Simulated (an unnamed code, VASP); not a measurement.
**Two plane-wave programs on WC4**

```
W C
1.0
     2.48129    0.00025   -0.04336
     0.00081    4.23686    0.06323
    -0.22561    0.19621   14.30548
W C
2 8
Direct
  0.98586 0.00038 0.95669
  0.50258 0.49202 0.04354
  0.49276 0.16707 0.34522
  0.99280 0.66718 0.34518
  0.99279 0.33329 0.34517
  0.49285 0.83332 0.34524
  0.01007 0.33482 0.65472
  0.51012 0.83474 0.65477
  0.51007 0.16862 0.65477
  0.01009 0.66856 0.65470
```

Change from the starting cell: cell x2, atoms moved at random (sigma 0.05 Å) and cell strained at random (1.5 %), then relaxed without symmetry.

Alike in both runs: functional PBE; k mesh 8 × 6 × 2; occupations gaussian, width 0.2 eV; no spin polarisation.

The unnamed code relaxed the structure, and its values are those at the end. VASP's run is a single point on that final structure, the one shown.

```csv
,VASP,unnamed code
version,VASP 6.6.1,unnamed code
potentials or method,"VASP PAW PBE potentials, release 64 (W_sv, C)","scalar-relativistic, plane waves, PAW"
plane-wave cutoff (eV),520,420
valence electrons in the cell,60,60
```

```csv
,VASP,unnamed code,unnamed code less VASP
gap on the k mesh at the Fermi level (eV),none,none,-
pressure (GPa),0.3,-0.1,-0.35
rms of the force components (eV/Å),0.011,0.008,-0.0035
```

A gap of «none» marks a metal or a gap that the smearing closes. The functional is the same, so the differences come from potentials, cutoffs and numerics.

Spin-orbit coupling is off throughout.

How long it took:

|  | unnamed code | VASP |
| --- | --- | --- |
| wall time | 152 s | not given |
| run on | 1 thread | 1 core |
| processor | AMD EPYC 9R45 (Zen 5) | AMD EPYC 9R45 (Zen 5) |
| launch command | `dft run input.yaml --threads 1 --pin off --max-ram 2560MiB --backend cpu --events-out ev --progress --plain --runs-dir out` | `mpirun -np 1 vasp_std > vasp.out` |

Each run was timed once on a host shared with other jobs, which can slow it. The unnamed code's time covers its whole relaxation, of 12 steps. The unnamed code was a development build. These times show the scale of the cost.
